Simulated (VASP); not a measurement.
Crystal: GaSb.

```xyz
2
Lattice="0.0000 3.0686 3.0686 3.0686 0.0000 3.0686 3.0686 3.0686 0.0000" Properties=species:S:1:pos:R:3 pbc="T T T"
Ga    0.0000    0.0000    0.0000
Sb    1.5343    1.5343    1.5343
```

| Property | Result |
| --- | --- |
| Program | VASP 6.6.1 |
| Task | relaxation of cell and atoms |
| Functional | LDA |
| Potentials or basis | VASP PAW LDA potentials, release 64 (Ga_d, Sb) |
| Cutoff | 500 eV |
| k mesh | 12 × 12 × 12 |
| Occupations | gaussian, width 0.1 eV |
| Spin | no spin polarisation |

At the start: pressure -2.0 GPa; volume 28.89 Å³/atom.

Where does the relaxation end?

Over 3 steps the energy falls by 7.3 meV/atom and the volume is 27.77 Å³/atom (-3.9 %); space group F-43m (No. 216, to 0.1 Å) before and after.

Step by step:
```
step  energy change (eV)  largest force (eV/Å)  pressure (GPa)  volume (Å³)
   1              0.0000                0.0000           -2.02        57.79
   2             -0.0129                0.0000            0.77        54.79
   3             -0.0147                0.0000            0.00        55.54
```

Final structure:
```
Ga Sb
1.0
     0.00000    3.02824    3.02824
     3.02824    0.00000    3.02824
     3.02824    3.02824    0.00000
Ga Sb
1 1
Direct
  0.00000 0.00000 0.00000
  0.25000 0.25000 0.25000
```

Timing: the LDA cell relaxation behind this (2 atoms in its input) took 87 s of wall time on one MPI rank of AMD EPYC 7R43 (Zen 3). Launch command: `mpirun -np 1 vasp_std > vasp.out`. The host was shared, so the time is rough.
